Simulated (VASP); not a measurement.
# Fe (P-1) in VASP: notebook

Runs on Fe. Level: PBEsol. Tasks: relaxation of cell and atoms, single point.

Everything below comes from runs of VASP 6.6.1. Logs are shortened: lines on timing, memory, paths and dates and some standing lists are left out, and cuts for length are marked.

### Step 1. The cell of the first run

The typed cell holds 2 atoms: a = 2.415 Å, b = 2.647 Å, c = 4.273 Å, α = 89.96°, β = 89.90°, γ = 63.01°.

### Step 2. Relaxation of cell and atoms, PBEsol, collinear spin, ferromagnetic start

The input, INCAR:

```
PREC = Accurate ; ENCUT = 600
EDIFF = 1E-7 ; ISMEAR = 0
SIGMA = 0.1 ; LREAL = F
LASPH = T ; NELM = 150
ALGO = Normal ; ISIF = 3
LWAVE = F ; LCHARG = F
ISPIN = 2 ; MAGMOM = 2.81 2.81
LORBIT = 11 ; LMAXMIX = 4
GGA = PS ; IBRION = 2
NSW = 90 ; EDIFFG = -0.04
```

The input, KPOINTS:

```
Automatic mesh
0
Gamma
  8 8 4
```

The input, POSCAR:

```
Fe
1.0
    2.4153734936      0.0000000000      0.0000000000
    1.2012560615      2.3586740141      0.0000000000
    0.0072576999     -0.0001609533      4.2730867543
Fe
2
Direct
    0.8630046300      0.7705153400      0.7500009000
    0.1369953700      0.2294846600      0.2499990900
```

Potentials or basis: VASP PAW PBE potentials, release 64 (Fe).

Launch:

```bash
$ cat potpaw_PBE.64/Fe/POTCAR > POTCAR
$ mpirun -np 1 vasp_std > vasp.out
```

OUTCAR:

```text
PREC = Accurate
   ENCUT = 600
   EDIFF = 1E-7
   ISMEAR = 0
   LREAL = F
   LASPH = T
   NELM = 150
   ISIF = 3
   ISPIN = 2
   LORBIT = 11
   GGA = PS
   IBRION = 2
   NSW = 90
   EDIFFG = -0.04

 ion  position               nearest neighbor table
   1  0.863  0.771  0.750-   2 2.49   2 2.49   2 2.68   2 2.68   2 2.68   2 2.69
   2  0.137  0.229  0.250-   1 2.49   1 2.49   1 2.68   1 2.68   1 2.68   1 2.69

  LATTYP: Found a triclinic cell.
 ALAT       =     2.4153734936
 B/A-ratio  =     1.0958772326
 C/A-ratio  =     1.7691230496
 COS(alpha) =     0.0007372433
 COS(beta)  =     0.0016984653
 COS(gamma) =     0.4538260193

  Lattice vectors:

 A1 = (   2.4153734936,   0.0000000000,   0.0000000000)
 A2 = (   1.2012560615,   2.3586740141,   0.0000000000)
 A3 = (   0.0072576999,  -0.0001609533,   4.2730867543)

Analysis of symmetry for initial positions (statically):
=====================================================================
 Subroutine PRICEL returns:
 Original cell was already a primitive cell.

 Routine SETGRP: Setting up the symmetry group for a
 triclinic supercell.

 Subroutine GETGRP returns: Found  2 space group operations
 (whereof  2 operations were pure point group operations)
 out of a pool of  2 trial point group operations.

The static configuration has the point symmetry S_2 .

Analysis of symmetry for dynamics (positions and initial velocities):
=====================================================================
 Subroutine PRICEL returns:
 Original cell was already a primitive cell.

 Routine SETGRP: Setting up the symmetry group for a
 triclinic supercell.

 Subroutine GETGRP returns: Found  2 space group operations
 (whereof  2 operations were pure point group operations)
 out of a pool of  2 trial point group operations.

The dynamic configuration has the point symmetry S_2 .

Analysis of structural, dynamic, and magnetic symmetry:
=====================================================================
 Subroutine PRICEL returns:
 Original cell was already a primitive cell.

 Routine SETGRP: Setting up the symmetry group for a
 triclinic supercell.

 Subroutine GETGRP returns: Found  2 space group operations
 (whereof  2 operations were pure point group operations)
 out of a pool of  2 trial point group operations.

The overall configuration has the point symmetry S_2 .

 Subroutine INISYM returns: Found  2 space group operations
[... 141 lines left out ...]
  ---------------------------------------------------
  ext. energy  EPLUGINS =         0.00000000
  ---------------------------------------------------
  free energy    TOTEN  =       -17.38579850 eV

  energy without entropy =      -17.37552480  energy(sigma->0) =      -17.38066165

------------------------ aborting loop because EDIFF is reached ----------------------------------------

  FORCE on cell =-STRESS in cart. coord.  units (eV):
  Direction    XX          YY          ZZ          XY          YZ          ZX
  --------------------------------------------------------------------------------------
  -------------------------------------------------------------------------------------
  Total       -1.4295365     -1.7570425     -1.6747705     -0.0225703      0.0003357      0.0054862
  in kB      -94.0831638   -115.6375583   -110.2229333     -1.4854344      0.0220965      0.3610645
  external PRESSURE =    -106.6478851 kB  Pullay stress =       0.0000000 kB
[... 89 lines left out ...]
  FREE ENERGIE OF THE ION-ELECTRON SYSTEM (eV)
  ---------------------------------------------------
  free  energy   TOTEN  =       -17.4458364378 eV

  energy  without entropy=      -17.4364985344  energy(sigma->0) =      -17.44116749

[... ionic steps 4 to 37 ...]

--------------------------------------- Ionic step       38  -------------------------------------------

 number of electron      15.9999997 magnetization       4.0591958

------------------------ aborting loop because EDIFF is reached ----------------------------------------
[... 67 lines left out ...]
--------------------------------------- Ionic step       40  -------------------------------------------

 number of electron      15.9999997 magnetization       4.0578177

 Free energy of the ion-electron system (eV)
  ---------------------------------------------------
  ext. energy  EPLUGINS =         0.00000000
  ---------------------------------------------------
  free energy    TOTEN  =       -17.83030375 eV

  energy without entropy =      -17.81835774  energy(sigma->0) =      -17.82433075

 E-fermi :   6.2759     XC(G=0): -13.5850

 val. band max:        6.2719352468   @ k =  -0.3750  -0.0000   0.2500
 cond. band min:       6.2835799385   @ k =   0.0000   0.0000   0.2500
 fundamental gap:      0.0116446917
 Fermi energy:         6.2758969536

 spin component 1

 k-point     1 :       0.0000    0.0000    0.0000
  band No.  band energies     occupation
      1      -2.5960      1.00000
      2       1.0094      1.00000
      3       2.6865      1.00000
      4       3.8501      1.00000
      5       3.8529      1.00000
      6       3.8734      1.00000
      7       5.2124      1.00000
      8       5.2135      1.00000
      9       5.2772      1.00000
     10       5.4197      1.00000
     11       6.6517      0.00000
     12       6.7900      0.00000
     13      14.0698      0.00000
     14      24.9965      0.00000
[... 403 lines left out ...]
      4       2.9541      1.00000
      5       3.5494      1.00000
      6       4.3903      1.00000
      7       5.1482      1.00000
      8       5.3341      1.00000
      9       5.8383      1.00000
     10       6.2925      0.40731
     11       6.3522      0.14037
     12      13.6568      0.00000
     13      14.9892      0.00000
     14      16.9843      0.00000
     15      19.8558      0.00000

 [... further k-points ...]

 spin component 2

 k-point     1 :       0.0000    0.0000    0.0000
  band No.  band energies     occupation
      1      -2.3567      1.00000
      2       2.2051      1.00000
      3       4.2482      1.00000
      4       5.6012      1.00000
      5       5.6159      1.00000
      6       5.6234      1.00000
      7       6.8608      0.00000
      8       7.6096      0.00000
      9       7.7353      0.00000
     10       7.7446      0.00000
     11       8.0137      0.00000
     12       8.8505      0.00000
     13      15.3680      0.00000
     14      25.1381      0.00000
[... 444 lines left out ...]
  FREE ENERGIE OF THE ION-ELECTRON SYSTEM (eV)
  ---------------------------------------------------
  free  energy   TOTEN  =       -17.8303037490 eV

  energy  without entropy=      -17.8183577411  energy(sigma->0) =      -17.82433075

 reached required accuracy - stopping structural energy minimisation

 total charge

# of ion       s       p       d       tot
------------------------------------------
    1        0.512   0.591   6.287   7.391
    2        0.512   0.591   6.287   7.391
--------------------------------------------------
tot          1.025   1.182  12.575  14.782

 magnetization (x)

# of ion       s       p       d       tot
------------------------------------------
    1       -0.014  -0.055   2.082   2.013
    2       -0.014  -0.055   2.082   2.013
--------------------------------------------------
tot         -0.027  -0.111   4.164   4.025
```

OSZICAR:

```text
N       E                     dE             d eps       ncg     rms          rms(c)
DAV:   1     0.812261202626E+02    0.81226E+02   -0.78648E+03  7968   0.147E+03
DAV:   2    -0.173624586844E+02   -0.98589E+02   -0.90381E+02  7920   0.250E+02
[... 401 lines left out ...]
DAV:   1    -0.178307477546E+02   -0.58043E-03   -0.26037E-02  8669   0.167E+00    0.194E-01
DAV:   2    -0.178303626000E+02    0.38515E-03   -0.12748E-03 10076   0.687E-01    0.130E-01
DAV:   3    -0.178303286957E+02    0.33904E-04   -0.79979E-05  9846   0.154E-01    0.633E-02
DAV:   4    -0.178303103761E+02    0.18320E-04   -0.11437E-05 10090   0.421E-02    0.188E-02
DAV:   5    -0.178303039401E+02    0.64360E-05   -0.45546E-06 10813   0.218E-02    0.523E-03
DAV:   6    -0.178303037166E+02    0.22353E-06   -0.46564E-07  8951   0.111E-02    0.183E-03
DAV:   7    -0.178303037490E+02   -0.32431E-07   -0.36359E-08  5325   0.281E-03
  40 F= -.17830304E+02 E0= -.17824331E+02  d E =-.136459E-03  mag=     4.0578
```

CONTCAR:

```text
Fe
   1.00000000000000
     2.4003806023443608   -0.2098023694073845   -0.0074370071258529
     1.0012342511947727    2.1921286394845896   -0.0020833092571489
     0.0123243822184111   -0.0028199847583609    3.9365015864844173
  Fe
     2
Direct
     0.7498623527271731    0.7493975304080958    0.7500730637839971
     0.2501376472728273    0.2506024695919042    0.2499269262160096

  0.00000000E+00  0.00000000E+00  0.00000000E+00
  0.00000000E+00  0.00000000E+00  0.00000000E+00
```

Run time: 21 min. Hardware: 1 thread of Intel Xeon 6975P-C (Granite Rapids), shared host; peak memory 0.28 GiB.

What came out:

```
Free energy                                           : -17.8303 eV
Relaxed volume                                        : 10.77 Å³/atom
Relaxed cell                                          : a = 2.410 Å, b = 2.410 Å, c = 3.937 Å, α = 90.01°, β = 89.99°, γ = 70.45°
Space group after relaxing (to 0.05 Å)                : Im-3m (No. 229)
Energy gained by relaxing                             : 222.3 meV/atom
Ionic steps                                           : 40
Pressure after relaxing                               : -0.1 GPa
Largest force after relaxing                          : 0.015 eV/Å
Net moment                                            : 4.06 μB per cell
Site moments                                          : Fe +2.01 μB
Valence electrons inside the program's atomic spheres : Fe 7.39
```

Forces in eV/Å, atoms in the order of the input:
```
Fe   0.007  0.011 -0.007
Fe  -0.007 -0.011  0.007
```

Stress tensor (GPa, compression positive):
```
-0.05  0.02 -0.01
 0.02 -0.11  0.03
-0.01  0.03 -0.19
```

Step by step:
```tsv
step	energy change (eV)	largest force (eV/Å)	pressure (GPa)	volume (Å³)
1	0.0000	0.0691	-10.66	24.34
2	-0.0324	0.1139	5.79	21.60
3	-0.0600	0.0863	0.25	22.71
4	-0.0601	0.0855	-0.03	22.74
5	-0.0608	0.0790	-0.07	22.73
6	-0.0624	0.0945	-0.15	22.71
7	-0.0623	0.1913	-0.26	22.67
8	-0.0628	0.1398	-0.19	22.69
9	-0.0631	0.1488	-0.19	22.69
10	-0.0641	0.1755	-0.18	22.67
11	-0.0662	0.2264	-0.16	22.64
12	-0.0716	0.3106	-0.20	22.59
13	-0.0844	0.4348	-0.88	22.47
14	-0.1051	0.5582	0.04	22.21
15	-0.1051	0.5486	-0.36	22.25
16	-0.1053	0.5534	-0.17	22.23
17	-0.1058	0.5565	-0.10	22.22
18	-0.1071	0.5655	0.11	22.20
19	-0.1075	0.5832	0.62	22.16
20	-0.1077	0.5766	0.44	22.17
21	-0.1091	0.5792	0.40	22.17
22	-0.1134	0.5868	0.28	22.18
23	-0.1217	0.6015	0.07	22.18
24	-0.1371	0.6288	-0.33	22.19
25	-0.1631	0.6789	-0.95	22.19
26	-0.1967	0.7664	-1.30	22.19
27	-0.2194	0.8765	-0.39	22.13
28	-0.2479	0.8518	-0.92	22.12
29	-0.3181	0.6562	-2.08	22.09
30	-0.3249	0.4403	-0.28	21.98
31	-0.3492	0.3923	-1.86	22.04
32	-0.3926	0.2570	-1.21	21.81
33	-0.4351	0.1032	1.44	21.41
34	-0.4364	0.1578	3.26	21.25
35	-0.4371	0.1318	2.58	21.31
36	-0.4426	0.0385	-1.45	21.67
37	-0.4427	0.0471	-0.95	21.62
38	-0.4443	0.0227	-0.07	21.54
39	-0.4444	0.0332	0.22	21.51
40	-0.4445	0.0148	-0.11	21.54
```

Final structure:
```
CELL_PARAMETERS angstrom
2.40038 -0.20980 -0.00744
1.00123 2.19213 -0.00208
0.01232 -0.00282 3.93650
ATOMIC_POSITIONS crystal
Fe 0.74986 0.74940 0.75007
Fe 0.25014 0.25060 0.24993
```

Levels at points of the mesh, in eV from the Fermi level:
Spin up:
```
           k point  band 6  band 7  band 8  band 9  band 10  band 11  band 12  band 13  band 14  band 15
(0.00, 0.00, 0.00)   -2.40   -1.06   -1.06   -1.00    -0.86     0.38     0.51     7.79    18.72    20.99
(0.50, 0.00, 0.00)   -2.85   -1.13   -1.12   -0.62    -0.62     2.50     2.50    11.42    11.42    12.46
(0.00, 0.50, 0.00)   -2.86   -1.13   -1.12   -0.62    -0.62     2.49     2.51    11.41    11.43    12.45
(0.50, 0.50, 0.00)   -0.85    0.22    0.23    0.24     0.38     0.53     7.79    10.17    10.19    10.24
(0.00, 0.00, 0.50)   -2.59   -1.25   -1.25   -1.09    -1.09    -0.99    -0.99    16.30    16.31    21.70
(0.50, 0.00, 0.50)   -0.99   -0.85   -0.84    0.39     0.39     0.52     0.52     7.81     7.81    18.69
(0.00, 0.50, 0.50)   -0.99   -0.84   -0.84    0.39     0.39     0.52     0.52     7.80     7.81    18.69
(0.50, 0.50, 0.50)   -2.01   -1.34   -1.34    0.38     0.38     5.31     5.31     8.25     8.26    14.33
```
Spin down:
| k point | band 2 | band 3 | band 4 | band 5 | band 6 | band 7 | band 8 | band 9 | band 10 | band 11 |
| --- | --- | --- | --- | --- | --- | --- | --- | --- | --- | --- |
| (0.00, 0.00, 0.00) | -4.07 | -2.03 | -0.67 | -0.66 | -0.65 | 0.58 | 1.33 | 1.46 | 1.47 | 1.74 |
| (0.50, 0.00, 0.00) | -3.27 | -2.02 | -2.01 | -1.53 | -1.51 | 1.15 | 1.17 | 1.78 | 1.78 | 4.04 |
| (0.00, 0.50, 0.00) | -3.27 | -2.03 | -2.01 | -1.53 | -1.52 | 1.15 | 1.17 | 1.78 | 1.78 | 4.03 |
| (0.50, 0.50, 0.00) | -3.52 | -3.52 | -2.02 | 0.58 | 1.32 | 1.74 | 2.24 | 2.24 | 2.25 | 2.56 |
| (0.00, 0.00, 0.50) | -6.20 | -1.38 | -1.37 | -0.99 | -0.99 | 0.79 | 0.80 | 1.11 | 1.11 | 1.56 |
| (0.50, 0.00, 0.50) | -4.06 | -2.04 | -2.04 | 0.60 | 0.60 | 1.34 | 1.34 | 1.74 | 1.75 | 2.57 |
| (0.00, 0.50, 0.50) | -4.06 | -2.04 | -2.04 | 0.59 | 0.60 | 1.34 | 1.34 | 1.74 | 1.75 | 2.57 |
| (0.50, 0.50, 0.50) | -2.93 | -2.35 | -2.35 | -0.30 | -0.30 | 0.50 | 0.50 | 2.40 | 2.40 | 6.32 |

Caveat: the k points lie up to 0.40 Å⁻¹ apart in the final cell; the PAW data sets were made with another functional, which shifts forces and pressure a little.

### Step 3. Single point, PBEsol, collinear spin, ferromagnetic start

The input, INCAR:

```
PREC = Accurate ; ENCUT = 520
EDIFF = 1E-7 ; ISMEAR = 0
SIGMA = 0.1 ; LREAL = F
LASPH = T ; NELM = 150
ALGO = Normal ; ISIF = 2
LWAVE = F ; LCHARG = F
ISPIN = 2 ; MAGMOM = 4 4
LORBIT = 11 ; LMAXMIX = 4
GGA = PS ; NBANDS = 19
```

The input, KPOINTS:

```
regular mesh
0
Gamma
  8 8 4
```

POSCAR is that of step 2.

Potentials or basis: VASP PAW PBE potentials, release 64 (Fe).

Launch:

```bash
$ cat potpaw_PBE.64/Fe/POTCAR > POTCAR
$ mpirun -np 1 vasp_std > vasp.out
```

Wall time 51 s (1 thread of Intel Xeon 6975P-C (Granite Rapids), shared host); peak memory 0.2 GiB.

Results (log left out):

```
Free energy                                           : -17.3865 eV
Pressure                                              : -10.6 GPa
Largest force                                         : 0.069 eV/Å
Net moment                                            : 5.13 μB per cell
Site moments                                          : Fe +2.55 μB
Valence electrons inside the program's atomic spheres : Fe 7.15
```

Forces in eV/Å, atoms in the order of the input:
```
Fe  -0.025  0.064  0.000
Fe   0.025 -0.064  0.000
```

Stress tensor (GPa, compression positive):
```
 -9.36  -0.15   0.04
 -0.15 -11.51   0.00
  0.04   0.00 -10.97
```

Levels at points of the mesh, in eV from the Fermi level:
Spin up:
```tsv
k point	band 7	band 8	band 9	band 10	band 11	band 12	band 13	band 14	band 15	band 16
(0.00, 0.00, 0.00)	-1.76	-1.71	-1.23	-1.01	-0.47	-0.45	5.60	18.12	22.54	23.19
(0.50, 0.00, 0.00)	-1.79	-0.72	-0.41	-0.38	1.41	4.14	8.78	9.33	12.54	13.38
(0.00, 0.50, 0.00)	-2.01	-0.64	-0.58	-0.41	1.47	1.80	9.16	9.74	9.91	10.61
(0.50, 0.50, 0.00)	-1.74	-0.71	-0.39	-0.36	1.38	4.21	8.76	9.30	12.61	13.24
(0.00, 0.00, 0.50)	-1.98	-1.98	-1.25	-1.25	-0.86	-0.86	13.25	13.25	20.56	20.56
(0.50, 0.00, 0.50)	-0.98	-0.98	-0.25	-0.25	2.24	2.26	7.12	7.15	15.67	15.69
(0.00, 0.50, 0.50)	-0.53	-0.53	-0.50	-0.50	0.16	0.16	6.24	6.24	16.53	16.53
(0.50, 0.50, 0.50)	-1.00	-1.00	-0.24	-0.24	2.31	2.33	7.13	7.15	15.60	15.61
```
Spin down:
| k point | band 2 | band 3 | band 4 | band 5 | band 6 | band 7 | band 8 | band 9 | band 10 | band 11 |
| --- | --- | --- | --- | --- | --- | --- | --- | --- | --- | --- |
| (0.00, 0.00, 0.00) | -3.45 | -0.78 | -0.76 | -0.19 | 0.33 | 0.38 | 0.89 | 0.95 | 1.74 | 1.99 |
| (0.50, 0.00, 0.00) | -2.51 | -2.49 | -0.71 | -0.11 | 0.26 | 0.31 | 2.06 | 2.21 | 2.32 | 3.29 |
| (0.00, 0.50, 0.00) | -2.98 | -1.91 | -1.73 | -1.18 | -0.59 | 0.78 | 2.22 | 2.50 | 2.52 | 3.50 |
| (0.50, 0.50, 0.00) | -2.52 | -2.50 | -0.67 | -0.15 | 0.32 | 0.35 | 2.06 | 2.22 | 2.33 | 3.26 |
| (0.00, 0.00, 0.50) | -5.97 | -0.94 | -0.94 | -0.44 | -0.44 | 0.68 | 0.68 | 1.35 | 1.35 | 2.14 |
| (0.50, 0.00, 0.50) | -2.97 | -1.52 | -1.51 | 0.58 | 0.58 | 1.29 | 1.30 | 2.31 | 2.31 | 3.44 |
| (0.00, 0.50, 0.50) | -3.38 | -1.67 | -1.67 | 0.33 | 0.33 | 1.57 | 1.57 | 2.35 | 2.35 | 2.36 |
| (0.50, 0.50, 0.50) | -2.95 | -1.53 | -1.52 | 0.56 | 0.56 | 1.28 | 1.28 | 2.32 | 2.32 | 3.50 |

Caveat: the k points lie up to 0.37 Å⁻¹ apart; the PAW data sets were made with another functional, which shifts forces and pressure a little.
